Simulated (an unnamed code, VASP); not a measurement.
## AlCo: VASP beside the unnamed code

File INCAR:

```
PREC = Accurate
ENCUT = 520
EDIFF = 1E-6
ISMEAR = 0
SIGMA = 0.15
LREAL = F
LASPH = T
NELM = 100
ALGO = Fast
ISIF = 2
LWAVE = F
LCHARG = T
GGA = PS
LELF = T
LVHAR = T
NBANDS = 20
```

File KPOINTS:

```
regular mesh
0
Gamma
  22 16 16
```

Contents of POSCAR:

```
AlCo
1.0
   -2.8225855360      0.0000000000      0.0000000000
    0.0000000000      2.8225855360      2.8225855360
    0.0000000000      2.8225855360     -2.8225855360
Al Co
2 2
Direct
    0.0000000000      0.0441982898     -0.0441982898
    0.0000000000      0.4558017102      0.5441982898
    0.5000000000      0.5531427651      0.0531427651
    0.5000000000     -0.0531427651      0.4468572349
```

Input for the unnamed code:

```yaml
crystal:
  lattice:
    - [-2.822585536, 0.0, 0.0]
    - [0.0, 2.822585536, 2.822585536]
    - [0.0, 2.822585536, -2.822585536]
  atoms:
    - { symbol: Al, position: [0.0, 0.0441982898, -0.0441982898] }
    - { symbol: Al, position: [0.0, 0.4558017102, 0.5441982898] }
    - { symbol: Co, position: [0.5, 0.5531427651, 0.0531427651] }
    - { symbol: Co, position: [0.5, -0.0531427651, 0.4468572349] }
basis:
  ecutwfc: 420
kpoints:
  mp_grid: { grid: [22, 16, 16] }
hamiltonian:
  xc: pbesol
scf:
  occupations: { method: gaussian, width: 0.15 }
output:
  forces: true
  stress: true
  eigenvalues: true
```

Change from the starting cell: mode 4 (192.1 1/cm) frozen in, largest displacement -0.300 Å.

Alike in both runs: task single point; functional PBEsol; k mesh 22 × 16 × 16; occupations gaussian, width 0.15 eV; no spin polarisation.

|  | VASP | unnamed code |
| --- | --- | --- |
| version | VASP 6.6.1 | unnamed code |
| potentials or method | VASP PAW PBE potentials, release 64 (Al, Co) | scalar-relativistic, plane waves, PAW |
| plane-wave cutoff (eV) | 520 | 420 |
| valence electrons in the cell | 24 | 40 |

The unnamed code gave:

| Item | Value |
| --- | --- |
| gap on the k mesh at the Fermi level (eV) | none |
| pressure (GPa) | 8.8 |
| traceless stress, the component that is largest in VASP (GPa) | -14.86 |
| rms of the force components (eV/Å) | 1.360 |

**Question.** Estimate VASP's values.

**Answer.** gap on the k mesh at the Fermi level (eV): none; pressure (GPa): 8.9; traceless stress, the component that is largest in VASP (GPa): -14.69; rms of the force components (eV/Å): 1.352.

VASP's potentials were made for PBE, not for PBEsol. Atom by atom the forces differ by 0.017 eV/Å (rms over components). A gap of «none» marks a metal or a gap that the smearing closes. VASP's potentials hold 24 valence electrons a cell and the unnamed code's 40, so a difference there can come from the potentials and not from the codes.

Run times:

- unnamed code: 42 s of wall time on 2 threads of an Intel Xeon Platinum 8259CL (Skylake/Cascade Lake), started by `dft run input.yaml --threads 2 --pin off --max-ram 5120MiB --backend cpu --events-out ev --progress --plain --runs-dir out`.

Each time is that of a single run on a shared host, so it is rough. A time includes anything else that the run computed. The unnamed code was a development build. These times show the scale of the cost.
